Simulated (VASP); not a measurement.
# GaP2 (P6/mmm) in VASP: notebook, part 2 of 2

VASP 6.6.1. Earlier steps stand in the parts before.

## 3. Single point, PBE

This run uses another cell than the first one, of 17.57 Å³/atom.

INCAR

```
SYSTEM = GaP2
ALGO = Normal ; EDIFF = 1E-6
ENCUT = 500 ; GGA = PE
GGA_COMPAT = .False. ; ISIF = 2
ISMEAR = 0 ; LASPH = .True.
LCHARG = .False. ; LREAL = .False.
LWAVE = .False. ; NBANDS = 18
NELM = 120 ; PREC = Accurate
SIGMA = 0.1
```

KPOINTS

```
k-points
0
Gamma
  6 6 4
  0 0 0
```

POSCAR

```
GaP2
1.0
    4.1208694385      0.0000000032      0.0000000000
   -2.0604347220      3.5687776178      0.0000000000
    0.0000000000      0.0000000000      3.5832547743
Ga P
1 2
Direct
    0.0000000000      0.0000000000      0.0000000000
    0.3333333333      0.6666666667      0.5000000000
    0.6666666667      0.3333333333      0.5000000000
```

Potentials or basis: VASP PAW PBE potentials, release 64 (Ga_d, P).

Launch:

```
> cat potpaw_PBE.64/Ga_d/POTCAR potpaw_PBE.64/P/POTCAR > POTCAR
> mpirun -np 1 vasp_std > vasp.out
```

OUTCAR:

```text
SYSTEM = GaP2
   EDIFF = 1E-6
   ENCUT = 500
   GGA = PE
   ISIF = 2
   ISMEAR = 0
   LASPH = .True.
   LREAL = .False.
   NELM = 120
   PREC = Accurate

 ion  position               nearest neighbor table
   1  0.000  0.000  0.000-
   2  0.333  0.667  0.500-   3 2.38   3 2.38   3 2.38
   3  0.667  0.333  0.500-   2 2.38   2 2.38   2 2.38

  LATTYP: Found a hexagonal cell.
 ALAT       =     4.1208694385
 C/A-ratio  =     0.8695385350

  Lattice vectors:

 A1 = (   4.1208694385,   0.0000000032,   0.0000000000)
 A2 = (  -2.0604347220,   3.5687776178,   0.0000000000)
 A3 = (   0.0000000000,   0.0000000000,   3.5832547743)

Analysis of symmetry for initial positions (statically):
=====================================================================
 Subroutine PRICEL returns:
 Original cell was already a primitive cell.

 Routine SETGRP: Setting up the symmetry group for a
 hexagonal supercell.

 Subroutine GETGRP returns: Found 24 space group operations
 (whereof 24 operations were pure point group operations)
 out of a pool of 24 trial point group operations.

The static configuration has the point symmetry D_6h.

Analysis of symmetry for dynamics (positions and initial velocities):
=====================================================================
 Subroutine PRICEL returns:
 Original cell was already a primitive cell.

 Routine SETGRP: Setting up the symmetry group for a
 hexagonal supercell.

 Subroutine GETGRP returns: Found 24 space group operations
 (whereof 24 operations were pure point group operations)
 out of a pool of 24 trial point group operations.

The dynamic configuration has the point symmetry D_6h.

[... 108 lines left out ...]
   NUPDOWN=      -1.0000    fix difference up-down
   EMIN   =  10.00;   EMAX   =-10.00  energy-range for DOS
   EFERMI =   0.00;   METHOD = LEGACY
   ISMEAR =     0;   SIGMA  =   0.10  broadening in eV -4-tet -1-fermi 0-gaus
   EFERMI_NEDOS =   21; number of points for ismear=-14 and -15
   IALGO  =     38    algorithm
   IMIX   =      4    mixing-type and parameters
     AMIX     =   0.40;   BMIX     =  1.00
     AMIX_MAG =   1.60;   BMIX_MAG =  1.00
  volume/ion in A,a.u.               =      17.57       118.54
  Fermi-wavevector in a.u.,A,eV,Ry     =   1.241811  2.346682 20.981464  1.542094
  Thomas-Fermi vector in A             =   2.376192
   LORBIT       =      0    0 simple, 1 ext, 2 COOP (PROOUT), +10 PAW based schemes
   GGA     = PE    functional components
   LHFCALC =     F    Hartree Fock is set to
   AEXX    =    0.0000 exact exchange contribution
   IVDW    =     0    specifies the selected vdW correction
   LEPSILON=     F    determine dielectric tensor
   LRPA    =     F    only Hartree local field effects (RPA)
 non-spin polarized calculation
 Gauss-broadening in eV      SIGMA  =   0.10
  energy-cutoff  :      500.00
  volume of cell :       52.70
 maximum number of plane-waves:      1380
   NGX = 15   NGY = 15   NGZ = 13

 number of electron      23.0000010 magnetization

 Free energy of the ion-electron system (eV)
  ---------------------------------------------------
  ext. energy  EPLUGINS =         0.00000000
  ---------------------------------------------------
  free energy    TOTEN  =       -12.47100025 eV

  energy without entropy =      -12.46626947  energy(sigma->0) =      -12.46863486

 E-fermi :   6.7790     XC(G=0): -10.7610

 val. band max:        6.6910293193   @ k =   0.1667   0.0000   0.5000
 cond. band min:       6.8626596987   @ k =   0.3333   0.1667   0.0000
 fundamental gap:      0.1716303794
 Fermi energy:         6.7790192834

 k-point     1 :       0.0000    0.0000    0.0000
  band No.  band energies     occupation
      1      -7.8550      2.00000
      2      -7.8152      2.00000
      3      -7.8152      2.00000
      4      -7.7928      2.00000
      5      -7.7928      2.00000
      6      -7.6438      2.00000
[... 418 lines left out ...]
      5      -7.7568      2.00000
      6      -3.9237      2.00000
[... 10 lines left out ...]
     17      14.4608      0.00000
     18      15.4147      0.00000

------------------------ aborting loop because EDIFF is reached ----------------------------------------

  FORCE on cell =-STRESS in cart. coord.  units (eV):
  Direction    XX          YY          ZZ          XY          YZ          ZX
  --------------------------------------------------------------------------------------
  -------------------------------------------------------------------------------------
  Total        0.0632962      0.0632962     -0.0420447      0.0000000      0.0000000     -0.0000000
  in kB        1.9244290      1.9244290     -1.2783077      0.0000000      0.0000000     -0.0000000
  external PRESSURE =       0.8568501 kB  Pullay stress =       0.0000000 kB

 VOLUME and BASIS-vectors are now :
 -----------------------------------------------------------------------------
  energy-cutoff  :      500.00
  volume of cell :       52.70
      direct lattice vectors                 reciprocal lattice vectors
     4.120869438  0.000000003  0.000000000     0.242667237  0.140103995  0.000000000
    -2.060434722  3.568777618  0.000000000    -0.000000000  0.280207989  0.000000000
     0.000000000  0.000000000  3.583254774     0.000000000  0.000000000  0.279075886

 POSITION                                       TOTAL-FORCE (eV/Angst)
 -----------------------------------------------------------------------------------
      0.00000      0.00000      0.00000        -0.000000      0.000000     -0.000000
     -0.00000      2.37919      1.79163        -0.000000      0.000000     -0.000000
      2.06043      1.18959      1.79163         0.000000     -0.000000      0.000000
 -----------------------------------------------------------------------------------
    total drift:                                0.000000     -0.000000      0.000000

  FREE ENERGIE OF THE ION-ELECTRON SYSTEM (eV)
  ---------------------------------------------------
  free  energy   TOTEN  =       -12.4710002487 eV

  energy  without entropy=      -12.4662694698  energy(sigma->0) =      -12.46863486
```

OSZICAR:

```text
N       E                     dE             d eps       ncg     rms          rms(c)
DAV:   1     0.115681465771E+03    0.11568E+03   -0.10782E+04   794   0.161E+03
DAV:   2    -0.197046991388E+01   -0.11765E+03   -0.11339E+03   820   0.331E+02
DAV:   3    -0.123360198368E+02   -0.10366E+02   -0.10182E+02   980   0.792E+01
DAV:   4    -0.125647739241E+02   -0.22875E+00   -0.22817E+00   898   0.112E+01
DAV:   5    -0.125698251575E+02   -0.50512E-02   -0.50501E-02   980   0.177E+00    0.635E+00
DAV:   6    -0.124849731096E+02    0.84852E-01   -0.17378E-01   948   0.689E+00    0.371E+00
DAV:   7    -0.124716842598E+02    0.13289E-01   -0.57369E-02  1050   0.170E+00    0.664E-01
DAV:   8    -0.124709805728E+02    0.70369E-03   -0.69459E-03   982   0.102E+00    0.898E-02
DAV:   9    -0.124709937825E+02   -0.13210E-04   -0.64139E-04   984   0.251E-01    0.704E-02
DAV:  10    -0.124709962000E+02   -0.24175E-05   -0.26193E-05   874   0.380E-02    0.217E-02
DAV:  11    -0.124710007206E+02   -0.45206E-05   -0.37270E-06   886   0.209E-02    0.127E-02
DAV:  12    -0.124710002487E+02    0.47193E-06   -0.26672E-07   476   0.473E-03
   1 F= -.12471000E+02 E0= -.12468635E+02  d E =-.473078E-02
```

stdout:

```text
POSCAR found type information on POSCAR GaP
 POSCAR found :  2 types and       3 ions
 scaLAPACK will be used
 LDA part: xc-table for (Slater+PW92), standard interpolation
 POSCAR, INCAR and KPOINTS ok, starting setup
 FFT: planning ... GRIDC
 FFT: planning ... GRID_SOFT
 FFT: planning ... GRID
 WAVECAR not read
 entering main loop
```

Run time: 15 s. Hardware: 1 thread of Intel Xeon 8481C, shared host; peak memory 0.17 GiB.

What came out:

- Free energy: -12.4710 eV
- Pressure: 0.1 GPa
- Band gap on the k mesh: zero (an odd number of electrons rules out a gap without spin polarisation)

Stress tensor (GPa, compression positive):
```
 0.19  0.00  0.00
 0.00  0.19  0.00
 0.00  0.00 -0.13
```

Caveat: the k points lie up to 0.44 Å⁻¹ apart, too coarse for converged energies and pressures of a metal; an odd number of electrons without spin polarisation forces a metal; a magnetic or distorted state may lie lower.

## 4. Relaxation of cell and atoms, PBE

INCAR

```
PREC = Accurate
ENCUT = 500
EDIFF = 1E-7
ISMEAR = 0
SIGMA = 0.1
LREAL = False
LASPH = True
NELM = 120
ALGO = Normal
ISIF = 3
LWAVE = False
LCHARG = False
GGA = PE
IBRION = 2
NSW = 90
EDIFFG = -0.04
GGA_COMPAT = False
NELMIN = 4
```

KPOINTS

```
regular mesh
0
Gamma
  6 6 4
```

POSCAR

```
GaP2
1.0
    3.7274508500      0.0000000000      0.0000000000
   -1.8637254300      3.2280671300      0.0000000000
    0.0000000000      0.0000000000      4.3070240000
Ga P
1 2
Direct
    0.0000000000      0.0000000000      0.0000000000
    0.3333333300      0.6666666700      0.5000000000
    0.6666666700      0.3333333300      0.5000000000
```

Potentials or basis: VASP PAW PBE potentials, release 64 (Ga_d, P).

Launch:

```
> cat potpaw_PBE.64/Ga_d/POTCAR potpaw_PBE.64/P/POTCAR > POTCAR
> mpirun -np 1 vasp_std > vasp.out
```

OUTCAR:

```text
PREC = Accurate
   ENCUT = 500
   EDIFF = 1E-7
   ISMEAR = 0
   LREAL = False
   LASPH = True
   NELM = 120
   ISIF = 3
   GGA = PE
   IBRION = 2
   NSW = 90
   EDIFFG = -0.04
   NELMIN = 4

 ion  position               nearest neighbor table
   1  0.000  0.000  0.000-
   2  0.333  0.667  0.500-   3 2.15   3 2.15   3 2.15
   3  0.667  0.333  0.500-   2 2.15   2 2.15   2 2.15

  LATTYP: Found a hexagonal cell.
 ALAT       =     3.7274508500
 C/A-ratio  =     1.1554878048

  Lattice vectors:

 A1 = (   3.7274508500,   0.0000000000,   0.0000000000)
 A2 = (  -1.8637254300,   3.2280671300,   0.0000000000)
 A3 = (   0.0000000000,   0.0000000000,   4.3070240000)

Analysis of symmetry for initial positions (statically):
=====================================================================
 Subroutine PRICEL returns:
 Original cell was already a primitive cell.

 Routine SETGRP: Setting up the symmetry group for a
 hexagonal supercell.

 Subroutine GETGRP returns: Found 24 space group operations
 (whereof 24 operations were pure point group operations)
 out of a pool of 24 trial point group operations.

The static configuration has the point symmetry D_6h.

Analysis of symmetry for dynamics (positions and initial velocities):
=====================================================================
 Subroutine PRICEL returns:
 Original cell was already a primitive cell.

[... 281 lines left out ...]
      9       1.2088      2.00000
     10       1.2747      2.00000
     11       1.2747      2.00000
     12       5.0854      1.99997
     13       5.0854      1.99997
     14       8.2246      0.00000
[... 347 lines left out ...]
      2      -9.3359      2.00000
      3      -9.3024      2.00000
      4      -9.3024      2.00000
      5      -9.2886      2.00000
      6      -5.5434      2.00000
      7      -5.5434      2.00000
      8      -1.2149      2.00000
      9       0.7927      2.00000
     10       1.9062      2.00000
     11       1.9062      2.00000
     12       7.1394      0.00000
     13       7.1394      0.00000
     14       7.7033      0.00000
     15      10.7573      0.00000

[... ionic steps 4 to 8 ...]

--------------------------------------- Ionic step        9  -------------------------------------------

 number of electron      23.0000018 magnetization

------------------------ aborting loop because EDIFF is reached ----------------------------------------
[... 69 lines left out ...]
--------------------------------------- Ionic step       11  -------------------------------------------

 number of electron      23.0000014 magnetization

 Free energy of the ion-electron system (eV)
  ---------------------------------------------------
  ext. energy  EPLUGINS =         0.00000000
  ---------------------------------------------------
  free energy    TOTEN  =       -12.46848830 eV

  energy without entropy =      -12.46416916  energy(sigma->0) =      -12.46632873

 E-fermi :   6.8258     XC(G=0): -10.7834

 val. band max:        6.7288512529   @ k =   0.1667   0.0000   0.5000
 cond. band min:       6.9108480544   @ k =   0.3333   0.1667   0.0000
 fundamental gap:      0.1819968015
 Fermi energy:         6.8257712391

 k-point     1 :       0.0000    0.0000    0.0000
  band No.  band energies     occupation
      1      -7.8137      2.00000
      2      -7.7723      2.00000
      3      -7.7723      2.00000
      4      -7.7493      2.00000
      5      -7.7493      2.00000
      6      -7.6148      2.00000
      7       1.4606      2.00000
      8       2.5018      2.00000
      9       2.5018      2.00000
     10       3.8377      2.00000
     11       3.9293      2.00000
     12       5.4816      2.00000
     13       5.4816      2.00000
     14      10.3143      0.00000
[... 389 lines left out ...]
  FREE ENERGIE OF THE ION-ELECTRON SYSTEM (eV)
  ---------------------------------------------------
  free  energy   TOTEN  =       -12.4684882989 eV

  energy  without entropy=      -12.4641691635  energy(sigma->0) =      -12.46632873

 reached required accuracy - stopping structural energy minimisation
```

OSZICAR:

```text
N       E                     dE             d eps       ncg     rms          rms(c)
DAV:   1     0.114299964248E+03    0.11430E+03   -0.11059E+04   653   0.195E+03
DAV:   2    -0.373944425820E+01   -0.11804E+03   -0.11676E+03   735   0.365E+02
DAV:   3    -0.118542762158E+02   -0.81148E+01   -0.80373E+01   819   0.792E+01
[... 112 lines left out ...]
DAV:   4    -0.124684832393E+02    0.16480E-02   -0.46547E-03   798   0.820E-01    0.465E-02
DAV:   5    -0.124684893652E+02   -0.61259E-05   -0.21610E-04   739   0.149E-01    0.214E-02
DAV:   6    -0.124684885811E+02    0.78413E-06   -0.13924E-05   864   0.361E-02    0.303E-03
DAV:   7    -0.124684883725E+02    0.20859E-06   -0.61428E-07   680   0.701E-03    0.115E-03
DAV:   8    -0.124684882989E+02    0.73573E-07   -0.67318E-08   364   0.305E-03
  11 F= -.12468488E+02 E0= -.12466329E+02  d E =-.344523E-02
```

Wall time 3.5 min (1 thread of Intel Xeon 8481C, shared host); peak memory 0.17 GiB.

What came out:

```yaml
Free_energy: -12.4685 eV
Relaxed_volume: 17.49 Å³/atom
Relaxed_cell: a = 4.122 Å, b = 4.122 Å, c = 3.566 Å, α = 90.00°, β = 90.00°, γ = 120.00°
Space_group_after_relaxing_to_0.1_Å: P6/mmm (No. 191)
Energy_gained_by_relaxing: 235.3 meV/atom
Ionic_steps: 11
Pressure_after_relaxing: 0.2 GPa
Band_gap_on_the_k_mesh: zero (an odd number of electrons rules out a gap without spin polarisation)
```

Step by step:
| step | energy change (eV) | largest force (eV/Å) | pressure (GPa) | volume (Å³) |
| --- | --- | --- | --- | --- |
| 1 | 0.0000 | 0.0000 | 12.39 | 51.82 |
| 2 | -0.6023 | 0.0000 | -1.62 | 62.26 |
| 3 | -0.6047 | 0.0000 | -0.98 | 61.60 |
| 4 | -0.6045 | 0.0000 | -0.79 | 61.40 |
| 5 | -0.6187 | 0.0000 | -0.73 | 60.49 |
| 6 | -0.6575 | 0.0000 | -0.78 | 57.76 |
| 7 | -0.7023 | 0.0000 | 0.88 | 52.26 |
| 8 | -0.6974 | 0.0000 | 1.78 | 51.08 |
| 9 | -0.7025 | 0.0000 | 1.00 | 52.07 |
| 10 | -0.6922 | 0.0000 | -1.39 | 53.35 |
| 11 | -0.7060 | 0.0000 | 0.18 | 52.46 |

Final structure:
```
Ga P
1.0
     4.12176    0.00000    0.00000
    -2.06088    3.56955    0.00000
     0.00000    0.00000    3.56587
Ga P
1 2
Direct
  0.00000 0.00000 0.00000
  0.33333 0.66667 0.50000
  0.66667 0.33333 0.50000
```

Caveat: the k points lie up to 0.44 Å⁻¹ apart in the final cell, too coarse for converged energies and pressures of a metal; a cell axis changed by over 15 % at a fixed basis, so the end point is rough; an odd number of electrons without spin polarisation forces a metal; a magnetic or distorted state may lie lower.

## 5. Relaxation of cell and atoms, PBE

This run uses another cell than the first one, of 17.57 Å³/atom.

INCAR

```
PREC     = Accurate       # precision mode
ENCUT    = 500            # plane-wave cutoff, eV
EDIFF    = 1E-7           # SCF threshold, eV
ISMEAR   = 0              # smearing method
SIGMA    = 0.1            # smearing width, eV
LREAL    = False          # projectors in reciprocal space
LASPH    = True           # aspherical terms in the spheres
NELM     = 120            # most SCF steps
ALGO     = Normal         # electronic algorithm
ISIF     = 3              # what is computed and relaxed
LWAVE    = False          # write WAVECAR
LCHARG   = False          # write CHGCAR
GGA      = PE             # functional
IBRION   = 2              # ionic algorithm
NSW      = 90             # ionic steps
EDIFFG   = -0.04          # ionic threshold
GGA_COMPAT= False        
NELMIN   = 4
```

KPOINTS

```
regular mesh
0
Gamma
  6 6 6
```

POSCAR

```
GaP2
1.0
    4.1208694385      0.0000000000      0.0000000000
   -2.0604347193      3.5687776194      0.0000000000
    0.0000000000      0.0000000000      3.5832547743
Ga P
1 2
Direct
    0.0000000000      0.0000000000      0.0000000000
    0.3333333333      0.6666666667      0.5000000000
    0.6666666667      0.3333333333      0.5000000000
```

Launch:

```
> cat potpaw_PBE.64/Ga_d/POTCAR potpaw_PBE.64/P/POTCAR > POTCAR
> mpirun -np 1 vasp_std > vasp.out
```

Wall time 59 s (1 thread of Intel Xeon 8481C, shared host); peak memory 0.17 GiB.

Results (log left out):

```
Free energy                           : -12.4867 eV
Relaxed volume                        : 17.28 Å³/atom
Relaxed cell                          : a = 4.127 Å, b = 4.127 Å, c = 3.515 Å, α = 90.00°, β = 90.00°, γ = 120.00°
Space group after relaxing (to 0.1 Å) : P6/mmm (No. 191)
Energy gained by relaxing             : 1.3 meV/atom
Ionic steps                           : 5
Pressure after relaxing               : 0.0 GPa
Band gap on the k mesh                : zero (an odd number of electrons rules out a gap without spin polarisation)
```

Stress tensor (GPa, compression positive):
```
-0.07  0.00  0.00
 0.00 -0.07  0.00
 0.00  0.00  0.14
```

Step by step:
```
step  energy change (eV)  largest force (eV/Å)  pressure (GPa)  volume (Å³)
   1              0.0000                0.0000           -0.50        52.70
   2             -0.0022                0.0000           -0.18        52.28
   3             -0.0033                0.0000            0.26        51.78
   4             -0.0033                0.0000            0.32        51.72
   5             -0.0038                0.0000            0.00        51.84
```

Final structure:
```
Ga P
1.0
     4.12667    0.00000    0.00000
    -2.06334    3.57380    0.00000
     0.00000    0.00000    3.51505
Ga P
1 2
Direct
  0.00000 0.00000 0.00000
  0.33333 0.66667 0.50000
  0.66667 0.33333 0.50000
```

Levels at points of the mesh, in eV from the Fermi level:
```tsv
k point	band 7	band 8	band 9	band 10	band 11	band 12	band 13	band 14	band 15
(0.00, 0.00, 0.00)	-5.61	-4.50	-4.50	-3.09	-2.93	-1.61	-1.61	3.28	3.43
(0.50, 0.00, 0.00)	-11.22	-6.05	-5.62	-0.96	0.16	1.22	2.54	3.98	4.47
(0.00, 0.00, 0.50)	-8.34	-4.80	-4.06	-4.06	0.25	0.25	0.64	1.74	2.20
(0.50, 0.00, 0.50)	-10.22	-5.60	-5.46	-5.08	-3.26	-0.66	0.94	4.66	4.75
```

Caveat: an odd number of electrons without spin polarisation forces a metal; a magnetic or distorted state may lie lower.

## 6. Overview

```tsv
task	cell	k mesh	gap on the mesh (eV)	pressure (GPa)	relaxed volume (Å³/atom)
single point	a = 4.124, b = 4.124, c = 3.524 Å, angles 90.0, 90.0, 120.0°, 3 atoms	6 × 6 × 6	none	0.0	-
single point	a = 4.121, b = 4.121, c = 3.583 Å, angles 90.0, 90.0, 120.0°, 3 atoms	6 × 6 × 4	none	0.1	-
relaxation of cell and atoms	relaxed from a = 3.727, b = 3.727, c = 4.307 Å, angles 90.0, 90.0, 120.0°, 3 atoms	6 × 6 × 4	none	0.2	17.49
relaxation of cell and atoms	relaxed from a = 4.121, b = 4.121, c = 3.583 Å, angles 90.0, 90.0, 120.0°, 3 atoms	6 × 6 × 6	none	0.0	17.28
```

Alike in all rows: level PBE; potentials or basis VASP PAW PBE potentials, release 64 (Ga_d, P); no spin polarisation; cutoff (eV) 500; smearing gaussian 0.1 eV.

Caveats: some runs use coarse meshes; an odd number of electrons without spin polarisation forces a metal; a magnetic or distorted state may lie lower; a cell axis changed by over 15 % at a fixed basis, so the end point is rough (at least some runs).

Total energies depend on the potentials used, so only differences within one code and one set of settings carry meaning.

The gap in the log of VASP goes by the Fermi energy; the results here count the filled bands.